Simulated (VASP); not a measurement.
# AlCr2C (P6_3/mmc) in VASP: a series of runs

The runs below take AlCr2C through single point, with PBEsol.

All numbers are computed with VASP 6.6.1; they aren't measurements. Logs are shortened: lines on timing, memory, paths and dates and some standing lists are left out, and cuts for length are marked.

## 1. The cell of the first run

The structure is hexagonal, space group P6_3/mmc (No. 194). Conventional cell: a = 2.754 Å, b = 2.754 Å, c = 12.345 Å, α = 90.00°, β = 90.00°, γ = 120.00°. Al (site symmetry -6m2) has 6 Cr at 2.57 Å and 6 Al at 2.75 Å and 6 C at 3.47 Å within 3.5 Å. Within 2.8 Å of Cr (site symmetry 3m) lie 3 C at 1.92 Å and 3 Al at 2.57 Å and 9 Cr at 2.67 to 2.75 Å. Within 2.5 Å of C (site symmetry -3m) lie 6 Cr at 1.92 Å.

## 2. Single point, PBEsol (10.14 Å³/atom)

INCAR reads:

```
PREC     = Accurate       # precision mode
ENCUT    = 520            # plane-wave cutoff, eV
EDIFF    = 1E-6           # SCF threshold, eV
ISMEAR   = 0              # smearing method
SIGMA    = 0.1            # smearing width, eV
LREAL    = F              # projectors in reciprocal space
LASPH    = T              # aspherical terms in the spheres
NELM     = 60             # most SCF steps
ALGO     = Normal         # electronic algorithm
ISIF     = 2              # what is computed and relaxed
LWAVE    = F              # write WAVECAR
LCHARG   = T              # write CHGCAR
GGA      = PS             # functional
LELF     = T              # ELF
LVHAR    = T            
NBANDS   = 41             # bands
```

KPOINTS reads:

```
Automatic mesh
0
Gamma
  12 12 4
```

POSCAR reads:

```
AlCr2C
1.0
    2.7539940273      0.0000000000      0.0000000000
   -1.3769970137      2.3850287895      0.0000000000
    0.0000000000      0.0000000000     12.3453903164
Al Cr C
2 4 2
Direct
    0.6666666667      0.3333333333      0.2500000000
    0.3333333333      0.6666666667      0.7500000000
    0.3333333333      0.6666666667      0.4133718742
    0.6666666667      0.3333333333      0.9133718742
    0.6666666667      0.3333333333      0.5866281258
    0.3333333333      0.6666666667      0.0866281258
    0.0000000000      0.0000000000      0.5000000000
    0.0000000000      0.0000000000      0.0000000000
```

Potentials or basis: VASP PAW PBE potentials, release 64 (Al, Cr_pv, C).

Run with:

```
cat potpaw_PBE.64/Al/POTCAR potpaw_PBE.64/Cr_pv/POTCAR potpaw_PBE.64/C/POTCAR > POTCAR
mpirun -np 1 vasp_std > vasp.out
```

OUTCAR:

```text
PREC = Accurate
   ENCUT = 520
   EDIFF = 1E-6
   ISMEAR = 0
   LREAL = F
   LASPH = T
   NELM = 60
   ISIF = 2
   GGA = PS

 ion  position               nearest neighbor table
   1  0.667  0.333  0.250-   3 2.57   6 2.57   3 2.57   6 2.57   3 2.57   6 2.57
   2  0.333  0.667  0.750-   4 2.57   5 2.57   4 2.57   5 2.57   4 2.57   5 2.57
   3  0.333  0.667  0.413-   7 1.92   7 1.92   7 1.92   1 2.57   1 2.57   1 2.57   5 2.67   5 2.67
                             5 2.67
   4  0.667  0.333  0.913-   8 1.92   8 1.92   8 1.92   2 2.57   2 2.57   2 2.57   6 2.67   6 2.67
                             6 2.67
   5  0.667  0.333  0.587-   7 1.92   7 1.92   7 1.92   2 2.57   2 2.57   2 2.57   3 2.67   3 2.67
                             3 2.67
   6  0.333  0.667  0.087-   8 1.92   8 1.92   8 1.92   1 2.57   1 2.57   1 2.57   4 2.67   4 2.67
                             4 2.67
   7  0.000  0.000  0.500-   3 1.92   5 1.92   5 1.92   3 1.92   5 1.92   3 1.92
   8  0.000  0.000  0.000-   4 1.92   6 1.92   4 1.92   6 1.92   4 1.92   6 1.92

  LATTYP: Found a hexagonal cell.
 ALAT       =     2.7539940273
 C/A-ratio  =     4.4827222550

  Lattice vectors:

 A1 = (   2.7539940273,   0.0000000000,   0.0000000000)
 A2 = (  -1.3769970137,   2.3850287895,   0.0000000000)
 A3 = (   0.0000000000,   0.0000000000,  12.3453903164)

Analysis of symmetry for initial positions (statically):
=====================================================================
 Subroutine PRICEL returns:
 Original cell was already a primitive cell.

 Routine SETGRP: Setting up the symmetry group for a
 hexagonal supercell.

 Subroutine GETGRP returns: Found 24 space group operations
 (whereof 12 operations were pure point group operations)
 out of a pool of 24 trial point group operations.

The static configuration has the point symmetry D_3d.
 The point group associated with its full space group is D_6h.

Analysis of symmetry for dynamics (positions and initial velocities):
=====================================================================
 Subroutine PRICEL returns:
 Original cell was already a primitive cell.

 Routine SETGRP: Setting up the symmetry group for a
 hexagonal supercell.

 Subroutine GETGRP returns: Found 24 space group operations
 (whereof 12 operations were pure point group operations)
 out of a pool of 24 trial point group operations.

The dynamic configuration has the point symmetry D_3d.
 The point group associated with its full space group is D_6h.

 Subroutine INISYM returns: Found 24 space group operations
 (whereof 12 operations are pure point group operations),
 and found     1 'primitive' translations

----------------------------------------------------------------------------------------

                                     Primitive cell

  volume of cell :      81.0889

  direct lattice vectors                    reciprocal lattice vectors
     2.753994027  0.000000000  0.000000000     0.363108994  0.209641075  0.000000000
    -1.376997014  2.385028790  0.000000000     0.000000000  0.419282151  0.000000000
     0.000000000  0.000000000 12.345390316     0.000000000  0.000000000  0.081001894

  length of vectors
     2.753994027  2.753994027 12.345390316     0.419282151  0.419282151  0.081001894

  position of ions in fractional coordinates (direct lattice)
     0.666666667  0.333333333  0.250000000
     0.333333333  0.666666667  0.750000000
     0.333333333  0.666666667  0.413371874
     0.666666667  0.333333333  0.913371874
     0.666666667  0.333333333  0.586628126
     0.333333333  0.666666667  0.086628126
     0.000000000  0.000000000  0.500000000
     0.000000000  0.000000000  0.000000000

  ion indices of the primitive-cell ions
   primitive index   ion index
                 1           1
                 2           2
                 3           3
                 4           4
                 5           5
                 6           6
                 7           7
                 8           8

----------------------------------------------------------------------------------------

 KPOINTS: Automatic mesh

Automatic generation of k-mesh.
 Grid dimensions read from file:
 generate k-points for:   12   12    4

 Generating k-lattice:

  Cartesian coordinates                     Fractional coordinates (reciprocal lattice)
     0.030259083  0.017470090  0.000000000     0.083333333  0.000000000  0.000000000
     0.000000000  0.034940179  0.000000000     0.000000000  0.083333333  0.000000000
     0.000000000  0.000000000  0.020250474     0.000000000  0.000000000  0.250000000

  Length of vectors
     0.034940179  0.034940179  0.020250474

  Shift w.r.t. Gamma in fractional coordinates (k-lattice)
     0.000000000  0.000000000  0.000000000

 Subroutine IBZKPT returns following result:
 ===========================================

 Found     57 irreducible k-points:

 Following reciprocal coordinates:
            Coordinates               Weight
  0.000000  0.000000  0.000000      1.000000
  0.083333  0.000000  0.000000      6.000000
  0.166667  0.000000  0.000000      6.000000
  0.250000  0.000000  0.000000      6.000000
  0.333333  0.000000  0.000000      6.000000
  0.416667  0.000000  0.000000      6.000000
[... 16 lines left out ...]
  0.250000  0.000000  0.250000     12.000000
  0.333333  0.000000  0.250000     12.000000
 [... further k-points ...]
   k-points           NKPTS =     57   k-points in BZ     NKDIM =     57   number of bands    NBANDS=     41
   number of dos      NEDOS =    301   number of ions     NIONS =      8
   total plane-waves  NPLWV =  38400
   dimension x,y,z NGX =    20 NGY =   20 NGZ =   96
   dimension x,y,z NGXF=    40 NGYF=   40 NGZF=  192
   ions per type =               2   4   2
   NGX,Y,Z   is equivalent  to a cutoff of  12.07, 12.07, 12.93 a.u.
   NGXF,Y,Z  is equivalent  to a cutoff of  24.15, 24.15, 25.86 a.u.
 SYSTEM =  unknown system
   PREC   = accura    normal or accurate (medium, high low for compatibility)
   ISTART =      0    job   : 0-new  1-cont  2-samecut
   ICHARG =      2    charge: 1-file 2-atom 10-const
   ISPIN  =      1    spin polarized calculation?
   LNONCOLLINEAR =      F non collinear calculations
   LSORBIT =      F    spin-orbit coupling
   LASPH  =      T    aspherical Exc in radial PAW
   ENCUT  =  520.0 eV  38.22 Ry    6.18 a.u.   5.12  5.12 22.95*2*pi/ulx,y,z
   NELM   =     60;   NELMIN=  2; NELMDL= -5     # of ELM steps
   EDIFF  = 0.1E-05   stopping-criterion for ELM
   LREAL  =      F    real-space projection
   EDIFFG = 0.1E-04   stopping-criterion for IOM
   NSW    =      0    number of steps for IOM
   IBRION =     -1    ionic relax: 0-MD 1-quasi-New 2-CG
   NFREE  =      0    steps in history (QN), initial steepest desc. (CG)
   ISIF   =      2    stress and relaxation
   ISYM   =      2    0-nonsym 1-usesym 2-fastsym
   POTIM  = 0.5000    time-step for ionic-motion
   TEBEG  =    0.0;   TEEND  =   0.0 temperature during run
   PSTRESS=    0.0 pullay stress
   NELECT =      62.0000    total number of electrons
   NUPDOWN=      -1.0000    fix difference up-down
   EMIN   =  10.00;   EMAX   =-10.00  energy-range for DOS
   EFERMI =   0.00;   METHOD = LEGACY
   ISMEAR =     0;   SIGMA  =   0.10  broadening in eV -4-tet -1-fermi 0-gaus
   EFERMI_NEDOS =   21; number of points for ismear=-14 and -15
   IALGO  =     38    algorithm
   IMIX   =      4    mixing-type and parameters
     AMIX     =   0.40;   BMIX     =  1.00
     AMIX_MAG =   1.60;   BMIX_MAG =  1.00
  volume/ion in A,a.u.               =      10.14        68.40
  Fermi-wavevector in a.u.,A,eV,Ry     =   1.496988  2.828897 30.490279  2.240972
  Thomas-Fermi vector in A             =   2.608934
   LORBIT       =      0    0 simple, 1 ext, 2 COOP (PROOUT), +10 PAW based schemes
   GGA     = PS    functional components
   LHFCALC =     F    Hartree Fock is set to
   AEXX    =    0.0000 exact exchange contribution
   IVDW    =     0    specifies the selected vdW correction
   LEPSILON=     F    determine dielectric tensor
   LRPA    =     F    only Hartree local field effects (RPA)
 non-spin polarized calculation
 Gauss-broadening in eV      SIGMA  =   0.10
  energy-cutoff  :      520.00
  volume of cell :       81.09
 maximum number of plane-waves:      2207
   NGX = 11   NGY = 11   NGZ = 45

 number of electron      62.0000025 magnetization

 Free energy of the ion-electron system (eV)
  ---------------------------------------------------
  ext. energy  EPLUGINS =         0.00000000
  ---------------------------------------------------
  free energy    TOTEN  =       -70.05070989 eV

  energy without entropy =      -70.02288230  energy(sigma->0) =      -70.03679609

 E-fermi :  10.9979     XC(G=0): -13.0548

 val. band max:       10.9898556500   @ k =   0.3333   0.0000   0.0000
 cond. band min:      11.0115484051   @ k =   0.1667   0.0833   0.2500
 fundamental gap:      0.0216927551
 Fermi energy:        10.9978880464

 k-point     1 :       0.0000    0.0000    0.0000
  band No.  band energies     occupation
      1     -32.2902      2.00000
      2     -32.2875      2.00000
      3     -31.9735      2.00000
      4     -31.9735      2.00000
      5     -31.9734      2.00000
      6     -31.9734      2.00000
[... 33 lines left out ...]
     40      14.5212      0.00000
     41      16.6091      0.00000

 k-point     2 :       0.0833    0.0000    0.0000
  band No.  band energies     occupation
      1     -32.2840      2.00000
      2     -32.2814      2.00000
      3     -32.0063      2.00000
      4     -32.0060      2.00000
      5     -31.9823      2.00000
      6     -31.9822      2.00000
[... 33 lines left out ...]
     40      14.7392      0.00000
     41      16.5762      0.00000

 k-point     3 :       0.1667    0.0000    0.0000
  band No.  band energies     occupation
      1     -32.2698      2.00000
      2     -32.2676      2.00000
      3     -32.0833      2.00000
      4     -32.0828      2.00000
      5     -32.0094      2.00000
      6     -32.0089      2.00000
[... 875 lines left out ...]
      2     -32.2653      2.00000
      3     -32.1795      2.00000
      4     -32.1791      2.00000
      5     -32.0699      2.00000
      6     -32.0692      2.00000
[... 33 lines left out ...]
     40      15.0343      0.00000
     41      15.3839      0.00000

 k-point    24 :       0.3333    0.0000    0.2500
  band No.  band energies     occupation
      1     -32.3093      2.00000
      2     -32.3089      2.00000
      3     -32.2618      2.00000
      4     -32.2613      2.00000
      5     -32.0902      2.00000
      6     -32.0891      2.00000
[... 33 lines left out ...]
     40      14.2415      0.00000
     41      14.7242      0.00000

 [... further k-points ...]
[... 5 lines left out ...]
  --------------------------------------------------------------------------------------
  -------------------------------------------------------------------------------------
  Total        7.3215848      7.3215848      7.2369566     -0.0000000      0.0000000      0.0000000
  in kB      144.6619236    144.6619236    142.9898162     -0.0000000      0.0000000      0.0000000
  external PRESSURE =     144.1045545 kB  Pullay stress =       0.0000000 kB

 VOLUME and BASIS-vectors are now :
 -----------------------------------------------------------------------------
  energy-cutoff  :      520.00
  volume of cell :       81.09
      direct lattice vectors                 reciprocal lattice vectors
     2.753994027  0.000000000  0.000000000     0.363108994  0.209641075  0.000000000
    -1.376997014  2.385028790  0.000000000     0.000000000  0.419282151  0.000000000
     0.000000000  0.000000000 12.345390316     0.000000000  0.000000000  0.081001894

 POSITION                                       TOTAL-FORCE (eV/Angst)
 -----------------------------------------------------------------------------------
      1.37700      0.79501      3.08635        -0.000000     -0.000000      0.000000
     -0.00000      1.59002      9.25904        -0.000000     -0.000000      0.000000
     -0.00000      1.59002      5.10324        -0.000000      0.000000     -0.043706
      1.37700      0.79501     11.27593         0.000000     -0.000000     -0.043706
      1.37700      0.79501      7.24215         0.000000     -0.000000      0.043706
     -0.00000      1.59002      1.06946        -0.000000      0.000000      0.043706
      0.00000      0.00000      6.17270        -0.000000     -0.000000      0.000000
      0.00000      0.00000      0.00000        -0.000000     -0.000000      0.000000
 -----------------------------------------------------------------------------------
    total drift:                               -0.000000      0.000000     -0.000000

  FREE ENERGIE OF THE ION-ELECTRON SYSTEM (eV)
  ---------------------------------------------------
  free  energy   TOTEN  =       -70.0507098877 eV

  energy  without entropy=      -70.0228822988  energy(sigma->0) =      -70.03679609
```

It took 85 s on 1 thread of AMD EPYC 9R45 (Zen 5), shared host; peak memory 0.25 GiB.

Results:

```yaml
Free_energy: -70.0507 eV
Pressure: 14.4 GPa
Largest_force: 0.044 eV/Å
Band_gap_on_the_k_mesh: zero (bands 31 and 32 overlap by 0.91 eV)
```

Forces on the atoms (eV/Å):
```
Al   0.000  0.000  0.000
Al   0.000  0.000  0.000
Cr   0.000  0.000 -0.044
Cr   0.000  0.000 -0.044
Cr   0.000  0.000  0.044
Cr   0.000  0.000  0.044
C    0.000  0.000  0.000
C    0.000  0.000  0.000
```

Levels at points of the mesh, in eV from the Fermi level:
| k point | band 28 | band 29 | band 30 | band 31 | band 32 | band 33 | band 34 | band 35 |
| --- | --- | --- | --- | --- | --- | --- | --- | --- |
| (0.00, 0.00, 0.00) | -1.14 | -1.12 | -1.12 | -0.21 | -0.21 | -0.17 | -0.17 | 0.61 |
| (0.50, 0.00, 0.00) | -2.09 | 0.15 | 0.31 | 0.45 | 0.48 | 1.02 | 1.04 | 1.34 |
| (0.00, 0.00, 0.50) | -1.13 | -1.13 | -1.13 | -0.19 | -0.19 | -0.19 | -0.19 | 0.64 |
| (0.50, 0.00, 0.50) | -2.11 | 0.33 | 0.33 | 0.38 | 0.38 | 1.03 | 1.03 | 1.41 |

Caveat: the cell stands under pressure; the PAW data sets were made with another functional, which shifts forces and pressure a little; the run has no spin polarisation. Spin polarisation is off, so any magnetic state and its effect on volume and gap are missing.

(Continued in part 2 of 2.)
